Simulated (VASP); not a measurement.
GaP2:

```
Ga P
1.0
     1.85000    1.06810    9.90000
    -1.85000    1.06810    9.90000
     0.00000   -2.13620    9.90000
Ga P
2 4
Cartesian
  0.0000 0.0000 7.6656
  0.0000 0.0000 22.0344
  0.0000 0.0000 5.3074
  0.0000 0.0000 24.3926
  0.0000 0.0000 18.6160
  0.0000 0.0000 11.0840
```

| Item | Value |
| --- | --- |
| Program | VASP 6.6.1 |
| Task | relaxation of cell and atoms |
| Functional | PBE |
| Potentials or basis | VASP PAW PBE potentials, release 64 (Ga_d, P) |
| Cutoff | 600 eV |
| k mesh | 5 × 5 × 5 |
| Occupations | gaussian, width 0.2 eV |
| Spin | no spin polarisation |

At the start: pressure 1.9 GPa; volume 19.56 Å³/atom.

**Question.** Where does the relaxation end?

**Answer.** Over 9 steps the energy falls by 52.6 meV/atom and the volume is 21.01 Å³/atom (+7.4 %); space group R-3m (No. 166, to 0.1 Å) before and after.

Step by step:
```
step  energy change (eV)  largest force (eV/Å)  pressure (GPa)  volume (Å³)
   1              0.0000                1.0000            1.94       117.37
   2             -0.1367                0.6060            0.16       121.44
   3             -0.2070                0.4931           -1.54       126.86
   4             -0.2889                0.1706            0.23       124.51
   5             -0.2965                0.0943            0.99       123.61
   6             -0.3103                0.1640           -0.27       125.86
   7             -0.3109                0.1209           -0.08       125.47
   8             -0.3142                0.0815           -0.10       125.74
   9             -0.3155                0.0396           -0.11       126.07
```

Final structure:
```
Ga P
1.0
     1.91383    1.10495    9.93576
    -1.91383    1.10495    9.93576
     0.00000   -2.20990    9.93576
Ga P
2 4
Cartesian
  0.0000 0.0000 7.8899
  0.0000 0.0000 21.9174
  0.0000 0.0000 5.3892
  0.0000 0.0000 24.4181
  0.0000 0.0000 18.5186
  0.0000 0.0000 11.2887
```

Caveat: the k points lie up to 0.38 Å⁻¹ apart in the final cell; semilocal functionals underestimate gaps, and a narrow one can read as zero; the relaxation stopped at a loose force limit of 0.08 eV/Å, so its end isn't a converged minimum.

The PBE cell relaxation behind this (6 atoms in its input) took 61 min on one MPI rank of Intel Xeon Platinum 8259CL (Skylake/Cascade Lake). The command was `mpirun -np 1 vasp_std > vasp.out`. The host was shared with other jobs.
